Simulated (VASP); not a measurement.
WS2: single point with PBE+D3(BJ)

System: WS2, a slab with vacuum.

```xyz
6
Lattice="3.1687 0.0000 0.0000 -1.5843 2.7442 0.0000 0.0000 0.0000 23.8715" Properties=species:S:1:pos:R:3 pbc="T T T"
W     0.0000    0.0000    6.0941
W    -1.5843    0.9147   12.6050
S     0.0000    1.8294    7.6845
S     1.5843    0.9147    4.5000
S    -1.5843    2.7442   14.1991
S     0.0000    1.8294   11.0145
```

| Quantity | Value |
| --- | --- |
| Program | VASP 6.6.1 |
| Task | single point |
| Functional | PBE |
| Dispersion | D3(BJ) |
| Potentials or basis | VASP PAW PBE potentials, release 64 (W_sv, S) |
| Cutoff | 400 eV |
| k mesh | 12 × 12 × 1 |
| Occupations | gaussian, width 0.1 eV |
| Spin | no spin polarisation |

| Item | Value |
| --- | --- |
| Band gap on the k mesh | zero (bands 26 and 27 overlap by 1.08 eV) |
| Dispersion energy per atom | -0.353 eV |

Levels at points of the mesh, in eV from the Fermi level:
```csv
k point,band 22,band 23,band 24,band 25,band 26,band 27,band 28,band 29,band 30,band 31
"(0.00, 0.00, 0.00)",-0.75,-0.75,-0.75,-0.75,-0.63,-0.47,-0.47,-0.42,-0.42,3.38
"(0.50, 0.00, 0.00)",-3.01,-2.39,-2.16,-1.92,-1.86,1.79,1.79,2.31,2.47,3.73
```

Wall time 3.5 min on 1 thread of Intel Xeon 8481C (shared host), peak memory 0.33 GiB.

Caveat: spin-orbit coupling is left out, which moves the levels of the heavy elements.
